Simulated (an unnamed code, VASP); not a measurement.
# Li12NO in VASP and in the unnamed code

```
Li N O
1.0
     5.94517    0.00000    0.00000
    -1.98172    5.60516    0.00000
     0.00000    0.00000   22.68313
Li N O
12 1 1
Direct
  0.25000 0.25000 0.17634
  0.25000 0.75000 0.17634
  0.75000 0.25000 0.17634
  0.75000 0.75000 0.17634
  0.00000 0.00000 0.27942
  0.00000 0.50000 0.27942
  0.50000 0.00000 0.27942
  0.50000 0.50000 0.27942
  0.25000 0.25000 0.38280
  0.25000 0.75000 0.38280
  0.75000 0.25000 0.38280
  0.75000 0.75000 0.38280
  0.91667 0.58333 0.48905
  0.96115 0.62782 0.53930
```

Alike in both runs: task single point; functional PBE; k mesh 5 × 5 × 1; occupations gaussian, width 0.1 eV; collinear spin.

|  | VASP | unnamed code |
| --- | --- | --- |
| version | VASP 6.6.1 | unnamed code |
| potentials or method | VASP PAW PBE potentials, release 64 (Li_sv, N, O) | scalar-relativistic, plane waves, PAW |
| plane-wave cutoff (eV) | 520 | 420 |
| valence electrons in the cell | 47 | 47 |

|  | VASP | unnamed code | unnamed code less VASP |
| --- | --- | --- | --- |
| gap on the k mesh at the Fermi level (eV) | none | none | - |
| rms of the force components (eV/Å) | 0.234 | 0.157 | -0.0772 |
| net moment per atom (μB) | 0.00 | 0.11 | +0.115 |
| size of the moment on the site where the two differ most (μB) | 0.00 | 0.28 | +0.277 |
| work function, face that differs most (eV) | 4.30 | 4.57 | +0.277 |

The net moments are unlike, so the other rows may belong to different states. Site moments also hang on the region over which each program counts them. Atom by atom the forces differ by 0.093 eV/Å (rms over components). A gap of «none» marks a metal or a gap that the smearing closes. The unnamed code's warnings: xc potential rough in thin density.

Noted on VASP's run: the cutoff is under 1.25 times that of the potentials, so the pressure is a little rough; the standard files for N, O and F lose accuracy on very short bonds.

Run times:

- unnamed code: 36 s of wall time on 4 threads of an Arm Neoverse V1, started by `dft run input.yaml --threads 4 --pin off --max-ram 12288MiB --backend cpu --events-out ev --progress --plain --runs-dir out`.

Each time is that of a single run on a shared host, so it is rough. A run may also have computed things that aren't shown. The unnamed code was a development build.
